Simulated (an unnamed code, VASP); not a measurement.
## SiGe: VASP beside the unnamed code

```
Si Ge
1.0
    -5.60807   -5.60660    0.00162
    -0.00129    5.60627    5.60860
    -5.59127    5.59126   -5.59247
Si Ge
12 12
Direct
  0.66578 0.33390 0.33091
  0.16709 0.33399 0.32861
  0.49499 0.49659 0.00297
  0.00383 0.50171 0.00684
  0.16643 0.83289 0.33081
  0.33566 0.17195 0.91756
  0.66517 0.33352 0.57662
  0.49670 0.49440 0.24812
  0.99979 0.49983 0.25189
  0.33019 0.66180 0.92425
  0.49665 0.00273 0.25282
  0.00482 0.00223 0.25256
  0.49395 0.99894 0.00309
  0.00476 0.00250 0.00217
  0.83108 0.17121 0.66416
  0.33798 0.16981 0.66723
  0.83055 0.66037 0.66624
  0.33148 0.66496 0.67352
  0.66502 0.83228 0.32824
  0.83454 0.17220 0.91997
  0.16736 0.33426 0.57844
  0.83072 0.66027 0.92189
  0.66503 0.83234 0.58405
  0.16701 0.83290 0.58110
```

Alike in both runs: functional PBE; k mesh 3 × 3 × 2; occupations gaussian, width 0.1 eV; no spin polarisation.

The unnamed code relaxed the structure, and its values are those at the end. VASP's run is a single point on that final structure, the one shown.

|  | VASP | unnamed code |
| --- | --- | --- |
| version | VASP 6.6.1 | unnamed code |
| potentials or method | VASP PAW PBE potentials, release 64 (Si, Ge_d), cutoff 520 eV | scalar-relativistic, plane waves, PAW |
| valence electrons in the cell | 216 | 216 |

The unnamed code gave:

- gap on the k mesh at the Fermi level (eV): 0.49
- least direct gap on the mesh (eV): 0.54
- pressure (GPa): 0.0
- rms of the force components (eV/Å): 0.012

**Question.** Which values does VASP return?

**Answer.** gap on the k mesh at the Fermi level (eV): 0.49; least direct gap on the mesh (eV): 0.55; pressure (GPa): -0.1; rms of the force components (eV/Å): 0.012.

With one functional, cell and mesh, what is left measures potentials, basis and numerics.

Time and hardware:

|  | VASP | unnamed code |
| --- | --- | --- |
| wall time | not given | 37 s |
| run on | 1 core | 4 threads |
| processor | Intel Xeon Platinum 8488C (Sapphire Rapids) | Intel Xeon 6975P-C (Granite Rapids) |
| launch command | `mpirun -np 1 vasp_std > vasp.out` | `dft run input.yaml --threads 4 --pin off --max-ram 9216MiB --backend cpu --events-out ev --progress --plain --runs-dir out` |

Each run was timed once on a shared host, so it is rough. The unnamed code's time covers its whole relaxation, of 4 steps. The unnamed code was a development build.
